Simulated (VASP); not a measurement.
# CoH4: single point with PBE

CoH4:

```
Co H
1.0
     3.92778    0.00000    0.00000
     0.00000    3.92778    0.00000
     0.00000    0.00000    3.48944
Co H
2 8
Direct
  0.00000 0.00000 0.00000
  0.50000 0.50000 0.50000
  0.25073 0.25073 0.24808
  0.74927 0.74927 0.24808
  0.24927 0.75073 0.74808
  0.75073 0.24927 0.74808
  0.24927 0.75073 0.25192
  0.75073 0.24927 0.25192
  0.25073 0.25073 0.75192
  0.74927 0.74927 0.75192
```

The cell was generated, and may not be a known phase.

```
Program             : VASP 6.6.1
Task                : single point
Functional          : PBE
Potentials or basis : VASP PAW PBE potentials, release 64 (Co, H)
Cutoff              : 600 eV
k mesh              : 3 × 3 × 3
Occupations         : gaussian, width 0.15 eV
Spin                : collinear spin, ferromagnetic start
Starting moments    : [3.0, 3.0, 0.0, 0.0, 0.0, 0.0, 0.0, 0.0, 0.0, 0.0] μB
```

```json
{"Pressure": "-0.4 GPa", "Largest force": "0.005 eV/Å", "Net moment": "0.46 μB per cell", "Site moments": "Co +0.23; H -0.00 μB", "Valence electrons inside the program's atomic spheres": "Co 8.52; H 0.53"}
```

Forces in eV/Å, atoms in the order of the input:
```
Co   0.000  0.000  0.000
Co   0.000  0.000  0.000
H   -0.004 -0.004  0.000
H    0.004  0.004  0.000
H    0.004 -0.004  0.000
H   -0.004  0.004  0.000
H    0.004 -0.004  0.000
H   -0.004  0.004  0.000
H   -0.004 -0.004  0.000
H    0.004  0.004  0.000
```

Stress tensor (GPa, compression positive):
```
-0.12  0.00  0.00
 0.00 -0.12  0.00
 0.00  0.00 -0.91
```

Levels at points of the mesh, in eV from the Fermi level:
Spin up:
```tsv
k point	band 10	band 11	band 12	band 13	band 14	band 15	band 16	band 17
(0.00, 0.00, 0.00)	-1.05	-1.05	-1.02	-0.89	-0.72	4.19	6.38	6.95
```
Spin down:
```csv
k point,band 11,band 12,band 13,band 14,band 15,band 16
"(0.00, 0.00, 0.00)",-0.77,-0.71,-0.71,-0.57,4.27,6.48
```

Run time: 36 s on 1 thread of Intel Xeon 8481C, on a shared host, peak memory 0.19 GiB.

Caveat: the k points lie up to 0.60 Å⁻¹ apart.
